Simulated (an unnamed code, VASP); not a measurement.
# SiAg2HgSe4 in VASP and in the unnamed code

```xyz
8
Lattice="-3.0626 3.0626 5.8657 3.0626 -3.0626 5.8657 3.0626 3.0626 -5.8657" Properties=species:S:1:pos:R:3 pbc="T T T"
Ag    0.0000    0.0000    0.0000
Ag    0.0000    3.0626    2.9328
Hg    3.0626    0.0000    2.9328
Si    0.0000    0.0000    5.8657
Se    4.4059    1.6681   -1.3210
Se    1.6681    1.7193    1.3210
Se   -1.3433    1.3945    4.5447
Se    1.3945    1.3433    7.1866
```

Alike in both runs: task single point; functional PBE; k mesh 6 × 6 × 6; no spin polarisation.

|  | VASP | unnamed code |
| --- | --- | --- |
| version | VASP 6.6.1 | unnamed code |
| potentials or method | VASP PAW PBE potentials, release 64 (Ag, Hg, Si, Se) | plane waves, PAW |
| plane-wave cutoff (eV) | 520 | 420 |
| occupations | gaussian, width 0.01 eV | fixed |
| valence electrons in the cell | 62 | 126 |

```tsv
	VASP	unnamed code	unnamed code less VASP
gap on the k mesh at the Fermi level (eV)	0.19	0.18	-0.004
pressure (GPa)	-1.3	-1.4	-0.06
rms of the force components (eV/Å)	0.042	0.044	+0.0012
```

Atom by atom the forces differ by 0.008 eV/Å (rms over components). VASP's potentials hold 62 valence electrons a cell and the unnamed code's 126, so a difference there can come from the potentials and not from the codes.

Spin-orbit coupling is off throughout.

How long it took:

- unnamed code: 30 s of wall time on 2 threads of an Arm Neoverse V1, started by `dft run input.yaml --threads 2 --pin off --max-ram 3686MiB --backend cpu --events-out ev --progress --plain --runs-dir out`.

Each time is that of a single run on a host shared with other jobs, which can slow it. A time includes anything else that the run computed. The unnamed code was a development build.
